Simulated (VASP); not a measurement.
Ni:

```
Ni
1.0
     0.00000    1.77280    1.77280
     1.77280    0.00000    1.77280
     1.77280    1.77280    0.00000
Ni
1
Direct
  0.00000 0.00000 0.00000
```

Program: VASP 6.6.1. Alike in all runs: task single point; level PBE; potentials or basis VASP PAW PBE potentials, release 64 (Ni); spin collinear, ferromagnetic start; cell as given; k mesh 11 × 11 × 11; cutoff (eV) 600; smearing gaussian 0.1 eV.

Q: Order these runs on this cell by their pressure, lowest first.
A. fixed moment (μB) 0.92
B. fixed moment (μB) 1.84
C. fixed moment (μB) 0.69

A: C (-4.0 GPa), A (-2.0 GPa), B (15.2 GPa).

Caveats: the total moment is fixed, so each spin has its own Fermi level and the state may be an excited one; the cell stands under tension (at least some runs); the cell stands under pressure (at least some runs).

Cost: 3 timed runs behind this (PBE single point) needed 18 to 23 s of wall time each, on one MPI rank of Intel Xeon 8481C. Launch command: `mpirun -np 1 vasp_std > vasp.out`. The hosts were shared with other jobs.
